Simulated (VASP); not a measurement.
Al3BSb2:

```xyz
6
Lattice="3.7200 0.0000 0.0000 -1.8600 3.2216 0.0000 0.0000 0.0000 9.1100" Properties=species:S:1:pos:R:3 pbc="T T T"
Al    1.8600    1.0739    8.3511
Al    0.0000    0.0000    2.2775
Al    0.0000    2.1477    5.3139
B     0.0000    0.0000    0.0000
Sb    1.8600    1.0739    6.0736
Sb    0.0000    2.1477    3.0364
```

| Item | Value |
| --- | --- |
| Program | VASP 6.6.1 |
| Task | relaxation of cell and atoms |
| Functional | PBE |
| Potentials or basis | VASP PAW PBE potentials, release 64 (Al, B, Sb_d_GW) |
| Cutoff | 560 eV |
| k mesh | 5 × 5 × 2 |
| Occupations | gaussian, width 0.2 eV |
| Spin | no spin polarisation |

At the start: pressure 43.3 GPa; volume 18.20 Å³/atom.

Where does the relaxation end?

Over 14 steps the energy falls by 1057.8 meV/atom and the volume is 23.67 Å³/atom (+30.1 %); space group P3m1 (No. 156, to 0.1 Å) before and after.

The path:
```
step  energy change (eV)  largest force (eV/Å)  pressure (GPa)  volume (Å³)
   1              0.0000                5.7013           43.27       109.18
   2             -3.9088                0.7260           -8.47       206.70
   3             -5.5651                1.4793           -1.36       158.64
   4             -5.5663                1.5256           -1.00       157.52
   5             -5.5646                1.5718           -0.63       156.44
   6             -5.7364                1.2616           -0.32       154.26
   7             -5.9172                1.7305            1.40       148.31
   8             -5.9289                0.9343            0.78       149.93
   9             -6.0637                0.6680           -0.16       150.70
  10             -6.1923                0.5947           -1.79       152.16
  11             -6.2925                0.4817           -0.94       147.16
  12             -6.3383                0.3256            0.56       140.40
  13             -6.3389                0.3430            0.40       141.04
  14             -6.3466                0.0797           -0.30       142.00
```

Final structure:
```
Al B Sb
1.0
     3.90528    0.00000    0.00000
    -1.95264    3.38207    0.00000
     0.00000    0.00000   10.75087
Al B Sb
3 1 2
Direct
  0.66667 0.33333 0.97403
  0.00000 0.00000 0.18404
  0.33333 0.66667 0.57222
  0.00000 0.00000 0.99146
  0.66667 0.33333 0.70550
  0.33333 0.66667 0.32275
```

Caveat: the k points lie up to 0.37 Å⁻¹ apart in the final cell, too coarse for converged energies and pressures of a metal; the volume moved by over 15 % at a fixed basis, so the end points are rough; the relaxation stopped at a loose force limit of 0.08 eV/Å, so its end isn't a converged minimum.

Run time: the PBE cell relaxation behind this (6 atoms in its input) took 7.3 min (wall time) on one MPI rank of Intel Xeon Platinum 8559C (Emerald Rapids). The command was `mpirun -np 1 vasp_std > vasp.out`. The host was shared, so the time is rough.
